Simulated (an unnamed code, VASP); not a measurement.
## GeHSe2: VASP beside the unnamed code

```xyz
4
Lattice="3.4910 0.0000 0.0000 -1.7455 3.0233 0.0000 0.0000 0.0000 20.3695" Properties=species:S:1:pos:R:3 pbc="T T T"
Ge    0.0000    0.0000    5.6848
Se    0.0000    2.0155    7.3695
Se    0.0000    2.0155    4.0000
H     4.0728   -0.3359   10.6395
```

Alike in both runs: task single point; functional PBE; dispersion D3(BJ); k mesh 9 × 9 × 1; occupations gaussian, width 0.1 eV; collinear spin.

```csv
,VASP,unnamed code
version,VASP 6.6.1,unnamed code
potentials or method,"VASP PAW PBE potentials, release 64 (Ge_d, Se, H)","scalar-relativistic, plane waves, PAW"
plane-wave cutoff (eV),410,420
valence electrons in the cell,27,47
```

|  | VASP | unnamed code | unnamed code less VASP |
| --- | --- | --- | --- |
| gap on the k mesh at the Fermi level (eV) | none | none | - |
| rms of the force components (eV/Å) | 0.029 | 0.035 | +0.0064 |
| net moment per atom (μB) | 0.25 | 0.25 | 0.000 |
| size of the moment on the site where the two differ most (μB) | 0.38 | 0.92 | +0.544 |
| work function, face that differs most (eV) | 5.42 | 5.42 | -0.001 |

Site moments also hang on the region over which each program counts them. Atom by atom the forces differ by 0.007 eV/Å (rms over components). A gap of «none» marks a metal or a gap that the smearing closes. VASP's potentials hold 27 valence electrons a cell and the unnamed code's 47, so a difference there can come from the potentials and not from the codes.

Time and hardware:

- unnamed code: 40 s of wall time on 1 thread of an Arm Neoverse V2, started by `dft run input.yaml --threads 1 --pin off --max-ram 3072MiB --backend cpu --events-out ev --progress --plain --runs-dir out`.

Each time is that of a single run on a shared host, so it is rough. A time includes anything else that the run computed. The unnamed code was a development build.
